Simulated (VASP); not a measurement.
# Te2Mo2Pt (P6/mmm) in VASP: a series of runs

The runs below take Te2Mo2Pt through single point, with PBE.

All numbers are computed with VASP 6.6.1; they aren't measurements. Logs are shortened: lines on timing, memory, paths and dates and some standing lists are left out, and cuts for length are marked.

### Step 1. The cell of the first run

Symmetry: P6/mmm, No. 191, hexagonal system. The conventional cell has a = 5.266 Å, b = 5.266 Å, c = 7.146 Å, α = 90.00°, β = 90.00°, γ = 120.00°. Within 4.1 Å of Te (site symmetry -6m2) lie 3 Te at 3.04 Å and 3 Pt at 3.04 Å and 6 Mo at 4.02 Å. Within 2.5 Å of Mo (site symmetry 6mm) lie 1 Mo at 1.89 Å. Within 3.5 Å of Pt (site symmetry 6/mmm) lie 2 Mo at 2.63 Å and 6 Te at 3.04 Å.

The cell was generated, and may not be a known phase.

### Step 2. Single point, PBE

INCAR

```
PREC = Accurate
ENCUT = 500
EDIFF = 1E-6
ISMEAR = 0
SIGMA = 0.2
LREAL = False
LASPH = True
NELM = 120
ALGO = Normal
ISIF = 2
LWAVE = False
LCHARG = False
GGA = PE
NBANDS = 33
GGA_COMPAT = False
```

KPOINTS

```
Automatic mesh
0
Gamma
  4 4 3
```

POSCAR

```
Te2Mo2Pt
1.0
    5.2658801584      0.0000000000      0.0000000000
   -2.6329400792      4.5603859905      0.0000000000
    0.0000000000      0.0000000000      7.1460980989
Te Mo Pt
2 2 1
Direct
    0.3333333333      0.6666666667      0.5000000000
    0.6666666667      0.3333333333      0.5000000000
    0.0000000000      0.0000000000      0.1324100401
    0.0000000000      0.0000000000      0.8675899599
    0.0000000000      0.0000000000      0.5000000000
```

Potentials or basis: VASP PAW PBE potentials, release 64 (Te, Mo_sv, Pt).

Run with:

```sh
$ cat potpaw_PBE.64/Te/POTCAR potpaw_PBE.64/Mo_sv/POTCAR potpaw_PBE.64/Pt/POTCAR > POTCAR
$ mpirun -np 1 vasp_std > vasp.out
```

OUTCAR:

```text
PREC = Accurate
   ENCUT = 500
   EDIFF = 1E-6
   ISMEAR = 0
   LREAL = False
   LASPH = True
   NELM = 120
   ISIF = 2
   GGA = PE

 ion  position               nearest neighbor table
   1  0.333  0.667  0.500-   5 3.04   2 3.04   2 3.04   5 3.04   5 3.04   2 3.04
   2  0.667  0.333  0.500-   1 3.04   5 3.04   1 3.04   5 3.04   5 3.04   1 3.04
   3  0.000  0.000  0.132-   4 1.89   5 2.63
   4  0.000  0.000  0.868-   3 1.89   5 2.63
   5  0.000  0.000  0.500-   3 2.63   4 2.63   1 3.04   2 3.04   2 3.04   1 3.04   2 3.04   1 3.04

  LATTYP: Found a hexagonal cell.
 ALAT       =     5.2658801584
 C/A-ratio  =     1.3570567282

  Lattice vectors:

 A1 = (   5.2658801584,   0.0000000000,   0.0000000000)
 A2 = (  -2.6329400792,   4.5603859905,   0.0000000000)
 A3 = (   0.0000000000,   0.0000000000,   7.1460980989)

Analysis of symmetry for initial positions (statically):
=====================================================================
 Subroutine PRICEL returns:
 Original cell was already a primitive cell.

 Routine SETGRP: Setting up the symmetry group for a
 hexagonal supercell.

 Subroutine GETGRP returns: Found 24 space group operations
 (whereof 24 operations were pure point group operations)
 out of a pool of 24 trial point group operations.

The static configuration has the point symmetry D_6h.

Analysis of symmetry for dynamics (positions and initial velocities):
=====================================================================
 Subroutine PRICEL returns:
 Original cell was already a primitive cell.

 Routine SETGRP: Setting up the symmetry group for a
 hexagonal supercell.

 Subroutine GETGRP returns: Found 24 space group operations
 (whereof 24 operations were pure point group operations)
 out of a pool of 24 trial point group operations.

The dynamic configuration has the point symmetry D_6h.

 Subroutine INISYM returns: Found 24 space group operations
 (whereof 24 operations are pure point group operations),
 and found     1 'primitive' translations

----------------------------------------------------------------------------------------

                                     Primitive cell

  volume of cell :     171.6096

  direct lattice vectors                    reciprocal lattice vectors
     5.265880158  0.000000000  0.000000000     0.189901777  0.109639842  0.000000000
    -2.632940079  4.560385991  0.000000000     0.000000000  0.219279684  0.000000000
     0.000000000  0.000000000  7.146098099     0.000000000  0.000000000  0.139936506

  length of vectors
     5.265880158  5.265880158  7.146098099     0.219279684  0.219279684  0.139936506

  position of ions in fractional coordinates (direct lattice)
     0.333333333  0.666666667  0.500000000
     0.666666667  0.333333333  0.500000000
     0.000000000  0.000000000  0.132410040
     0.000000000  0.000000000  0.867589960
     0.000000000  0.000000000  0.500000000

  ion indices of the primitive-cell ions
   primitive index   ion index
                 1           1
                 2           2
                 3           3
                 4           4
                 5           5

----------------------------------------------------------------------------------------

 KPOINTS: Automatic mesh

Automatic generation of k-mesh.
 Grid dimensions read from file:
 generate k-points for:    4    4    3

 Generating k-lattice:

  Cartesian coordinates                     Fractional coordinates (reciprocal lattice)
     0.047475444  0.027409961  0.000000000     0.250000000  0.000000000  0.000000000
     0.000000000  0.054819921  0.000000000     0.000000000  0.250000000  0.000000000
     0.000000000  0.000000000  0.046645502     0.000000000  0.000000000  0.333333333

  Length of vectors
     0.054819921  0.054819921  0.046645502

  Shift w.r.t. Gamma in fractional coordinates (k-lattice)
     0.000000000  0.000000000  0.000000000

 Subroutine IBZKPT returns following result:
 ===========================================

 Found      8 irreducible k-points:

 Following reciprocal coordinates:
            Coordinates               Weight
  0.000000  0.000000  0.000000      1.000000
  0.250000  0.000000  0.000000      6.000000
  0.500000  0.000000  0.000000      3.000000
  0.250000  0.250000  0.000000      6.000000
  0.000000  0.000000  0.333333      2.000000
  0.250000  0.000000  0.333333     12.000000
  0.500000  0.000000  0.333333      6.000000
  0.250000  0.250000  0.333333     12.000000
   k-points           NKPTS =      8   k-points in BZ     NKDIM =      8   number of bands    NBANDS=     33
   number of dos      NEDOS =    301   number of ions     NIONS =      5
   total plane-waves  NPLWV =  86400
   dimension x,y,z NGX =    40 NGY =   40 NGZ =   54
   dimension x,y,z NGXF=    80 NGYF=   80 NGZF=  108
   ions per type =               2   2   1
   NGX,Y,Z   is equivalent  to a cutoff of  12.63, 12.63, 12.56 a.u.
   NGXF,Y,Z  is equivalent  to a cutoff of  25.26, 25.26, 25.12 a.u.
 SYSTEM =  unknown system
   PREC   = accura    normal or accurate (medium, high low for compatibility)
   ISTART =      0    job   : 0-new  1-cont  2-samecut
   ICHARG =      2    charge: 1-file 2-atom 10-const
   ISPIN  =      1    spin polarized calculation?
   LNONCOLLINEAR =      F non collinear calculations
   LSORBIT =      F    spin-orbit coupling
   LASPH  =      T    aspherical Exc in radial PAW
   ENCUT  =  500.0 eV  36.75 Ry    6.06 a.u.   9.60  9.60 13.03*2*pi/ulx,y,z
   NELM   =    120;   NELMIN=  2; NELMDL= -5     # of ELM steps
   EDIFF  = 0.1E-05   stopping-criterion for ELM
   LREAL  =      F    real-space projection
   EDIFFG = 0.1E-04   stopping-criterion for IOM
   NSW    =      0    number of steps for IOM
   IBRION =     -1    ionic relax: 0-MD 1-quasi-New 2-CG
   NFREE  =      0    steps in history (QN), initial steepest desc. (CG)
   ISIF   =      2    stress and relaxation
   ISYM   =      2    0-nonsym 1-usesym 2-fastsym
   POTIM  = 0.5000    time-step for ionic-motion
   TEBEG  =    0.0;   TEEND  =   0.0 temperature during run
   PSTRESS=    0.0 pullay stress
   NELECT =      50.0000    total number of electrons
   NUPDOWN=      -1.0000    fix difference up-down
   EMIN   =  10.00;   EMAX   =-10.00  energy-range for DOS
   EFERMI =   0.00;   METHOD = LEGACY
   ISMEAR =     0;   SIGMA  =   0.20  broadening in eV -4-tet -1-fermi 0-gaus
   EFERMI_NEDOS =   21; number of points for ismear=-14 and -15
   IALGO  =     38    algorithm
   IMIX   =      4    mixing-type and parameters
     AMIX     =   0.40;   BMIX     =  1.00
     AMIX_MAG =   1.60;   BMIX_MAG =  1.00
  volume/ion in A,a.u.               =      34.32       231.62
  Fermi-wavevector in a.u.,A,eV,Ry     =   1.085303  2.050925 16.026064  1.177882
  Thomas-Fermi vector in A             =   2.221413
   LORBIT       =      0    0 simple, 1 ext, 2 COOP (PROOUT), +10 PAW based schemes
   GGA     = PE    functional components
   LHFCALC =     F    Hartree Fock is set to
   AEXX    =    0.0000 exact exchange contribution
   IVDW    =     0    specifies the selected vdW correction
   LEPSILON=     F    determine dielectric tensor
   LRPA    =     F    only Hartree local field effects (RPA)
 non-spin polarized calculation
 Gauss-broadening in eV      SIGMA  =   0.20
  energy-cutoff  :      500.00
  volume of cell :      171.61
 maximum number of plane-waves:      4407
 NGX is ok and might be reduce to    40

 number of electron      50.0000000 magnetization

 Free energy of the ion-electron system (eV)
  ---------------------------------------------------
  ext. energy  EPLUGINS =         0.00000000
  ---------------------------------------------------
  free energy    TOTEN  =       -27.11116623 eV

  energy without entropy =      -27.06422055  energy(sigma->0) =      -27.08769339

 E-fermi :   4.2796     XC(G=0):  -8.6226

 val. band max:        4.0319480896   @ k =   0.2500   0.0000   0.3333
 cond. band min:       4.2969120117   @ k =   0.2500   0.2500   0.3333
 fundamental gap:      0.2649639221
 Fermi energy:         4.2796171884

 k-point     1 :       0.0000    0.0000    0.0000
  band No.  band energies     occupation
      1     -57.4818      2.00000
      2     -55.6380      2.00000
      3     -33.9656      2.00000
      4     -31.0336      2.00000
      5     -31.0336      2.00000
      6     -29.9173      2.00000
[... 25 lines left out ...]
     32       7.7646      0.00000
     33       7.9188      0.00000

 k-point     2 :       0.2500    0.0000    0.0000
  band No.  band energies     occupation
      1     -57.4817      2.00000
      2     -55.6379      2.00000
      3     -33.9656      2.00000
      4     -31.0339      2.00000
      5     -31.0337      2.00000
      6     -29.9174      2.00000
[... 25 lines left out ...]
     32       7.5977      0.00000
     33       7.7880      0.00000

 k-point     3 :       0.5000    0.0000    0.0000
  band No.  band energies     occupation
      1     -57.4817      2.00000
      2     -55.6379      2.00000
      3     -33.9656      2.00000
      4     -31.0341      2.00000
      5     -31.0338      2.00000
      6     -29.9175      2.00000
[... 25 lines left out ...]
     32       7.5893      0.00000
     33       7.6792      0.00000

 k-point     4 :       0.2500    0.2500    0.0000
  band No.  band energies     occupation
      1     -57.4817      2.00000
      2     -55.6379      2.00000
      3     -33.9656      2.00000
      4     -31.0340      2.00000
      5     -31.0338      2.00000
      6     -29.9175      2.00000
[... 25 lines left out ...]
     32       7.3920      0.00000
     33       7.5918      0.00000

 k-point     5 :       0.0000    0.0000    0.3333
  band No.  band energies     occupation
      1     -57.4815      2.00000
      2     -55.6384      2.00000
      3     -33.9606      2.00000
      4     -31.0338      2.00000
      5     -31.0338      2.00000
      6     -29.9171      2.00000
[... 25 lines left out ...]
     32       7.7160      0.00000
     33       7.7160      0.00000

 k-point     6 :       0.2500    0.0000    0.3333
  band No.  band energies     occupation
      1     -57.4815      2.00000
      2     -55.6384      2.00000
      3     -33.9606      2.00000
      4     -31.0340      2.00000
      5     -31.0338      2.00000
      6     -29.9172      2.00000
[... 25 lines left out ...]
     32       7.5965      0.00000
     33       7.6518      0.00000

 k-point     7 :       0.5000    0.0000    0.3333
  band No.  band energies     occupation
      1     -57.4815      2.00000
      2     -55.6384      2.00000
      3     -33.9605      2.00000
      4     -31.0342      2.00000
      5     -31.0339      2.00000
      6     -29.9174      2.00000
[... 25 lines left out ...]
     32       7.0100      0.00000
     33       7.4582      0.00000

 k-point     8 :       0.2500    0.2500    0.3333
  band No.  band energies     occupation
      1     -57.4815      2.00000
      2     -55.6384      2.00000
      3     -33.9605      2.00000
      4     -31.0341      2.00000
      5     -31.0340      2.00000
      6     -29.9173      2.00000
[... 25 lines left out ...]
     32       7.1209      0.00000
     33       7.4417      0.00000

------------------------ aborting loop because EDIFF is reached ----------------------------------------

  FORCE on cell =-STRESS in cart. coord.  units (eV):
  Direction    XX          YY          ZZ          XY          YZ          ZX
  --------------------------------------------------------------------------------------
  -------------------------------------------------------------------------------------
  Total       -0.1545110     -0.1545110      2.0940756     -0.0000000      0.0000000      0.0000000
  in kB       -1.4425418     -1.4425418     19.5506587     -0.0000000      0.0000000      0.0000000
  external PRESSURE =       5.5551917 kB  Pullay stress =       0.0000000 kB

 VOLUME and BASIS-vectors are now :
 -----------------------------------------------------------------------------
  energy-cutoff  :      500.00
  volume of cell :      171.61
      direct lattice vectors                 reciprocal lattice vectors
     5.265880158  0.000000000  0.000000000     0.189901777  0.109639842  0.000000000
    -2.632940079  4.560385991  0.000000000     0.000000000  0.219279684  0.000000000
     0.000000000  0.000000000  7.146098099     0.000000000  0.000000000  0.139936506

 POSITION                                       TOTAL-FORCE (eV/Angst)
 -----------------------------------------------------------------------------------
     -0.00000      3.04026      3.57305         0.000000     -0.000000      0.000000
      2.63294      1.52013      3.57305        -0.000000      0.000000     -0.000000
      0.00000      0.00000      0.94622         0.000000     -0.000000      1.088254
      0.00000      0.00000      6.19988         0.000000      0.000000     -1.088254
      0.00000      0.00000      3.57305         0.000000      0.000000      0.000000
 -----------------------------------------------------------------------------------
    total drift:                                0.000000     -0.000000      0.000000

  FREE ENERGIE OF THE ION-ELECTRON SYSTEM (eV)
  ---------------------------------------------------
  free  energy   TOTEN  =       -27.1111662348 eV

  energy  without entropy=      -27.0642205466  energy(sigma->0) =      -27.08769339
```

Run time: 1.9 min. Hardware: 1 thread of Intel Xeon 8481C, shared host; peak memory 0.29 GiB.

Results:

| Property | Result |
| --- | --- |
| Free energy | -27.1112 eV |
| Pressure | 0.6 GPa |
| Largest force | 1.088 eV/Å |
| Band gap on the k mesh | zero (bands 25 and 26 overlap by 0.86 eV) |

Forces on the atoms (eV/Å):
```
Te   0.000  0.000  0.000
Te   0.000  0.000  0.000
Mo   0.000  0.000  1.088
Mo   0.000  0.000 -1.088
Pt   0.000  0.000  0.000
```

Stress tensor (GPa, compression positive):
```
-0.14  0.00  0.00
 0.00 -0.14  0.00
 0.00  0.00  1.96
```

Caveat: atoms lie so close that the PAW spheres overlap strongly, which falsifies energies and pressures; spin-orbit coupling is left out, which moves the levels of the heavy elements; forces of over 1 eV/Å act on the atoms, so gaps and moduli don't describe the material at rest.

### Step 3. Single point, PBE

This run uses another cell than the first one, of 33.09 Å³/atom.

INCAR

```
SYSTEM = Te2Mo2Pt
PREC = Accurate
ENCUT = 500
EDIFF = 1E-6
ISMEAR = 0
SIGMA = 0.2
LREAL = .FALSE.
LASPH = .TRUE.
NELM = 120
ALGO = Normal
ISIF = 2
LWAVE = .FALSE.
LCHARG = .FALSE.
GGA = PE
NBANDS = 33
GGA_COMPAT = .FALSE.
```

KPOINTS

```
regular mesh
0
G
  4 4 2
  0 0 0
```

POSCAR

```
Te2Mo2Pt
1.0
    5.2239120689     -0.0000000034      0.0000000000
   -2.6119560315      4.5240405605      0.0000000000
    0.0000000000      0.0000000000      7.0003357149
Te Mo Pt
2 2 1
Direct
    0.3333333333      0.6666666667      0.5000000000
    0.6666666667      0.3333333333      0.5000000000
    0.0000000000      0.0000000000      0.3515489380
    0.0000000000      0.0000000000      0.6484510620
    0.0000000000      0.0000000000      0.0000000000
```

Potentials or basis: VASP PAW PBE potentials, release 64 (Te, Mo_sv, Pt).

Run with:

```sh
$ cat potpaw_PBE.64/Te/POTCAR potpaw_PBE.64/Mo_sv/POTCAR potpaw_PBE.64/Pt/POTCAR > POTCAR
$ mpirun -np 1 vasp_std > vasp.out
```

Run time: 59 s. Hardware: 1 thread of Intel Xeon 8481C, shared host; peak memory 0.3 GiB.

It converged, with:

- Free energy: -27.6627 eV
- Pressure: 0.5 GPa
- Largest force: 0.371 eV/Å
- Band gap on the k mesh: zero (bands 25 and 26 overlap by 0.39 eV)

Forces on the atoms (eV/Å):
```
Te   0.000  0.000  0.000
Te   0.000  0.000  0.000
Mo   0.000  0.000 -0.371
Mo   0.000  0.000  0.371
Pt   0.000  0.000  0.000
```

Stress tensor (GPa, compression positive):
```
0.27 0.00 0.00
0.00 0.27 0.00
0.00 0.00 0.92
```

Levels at points of the mesh, in eV from the Fermi level:
```tsv
k point	band 23	band 24	band 25	band 26	band 27	band 28
(0.00, 0.00, 0.00)	-0.59	-0.38	-0.31	-0.31	-0.13	0.62
(0.50, 0.00, 0.00)	-0.86	-0.58	0.00	0.04	0.32	0.65
(0.00, 0.00, 0.50)	-0.40	-0.05	-0.05	0.49	0.49	0.55
(0.50, 0.00, 0.50)	-0.90	-0.86	-0.79	0.21	0.23	0.75
```

Caveat: the k points lie up to 0.45 Å⁻¹ apart; atoms lie so close that the PAW spheres overlap strongly, which falsifies energies and pressures; spin-orbit coupling is left out, which moves the levels of the heavy elements.

The gap in the log of VASP goes by the Fermi energy; the results here count the filled bands.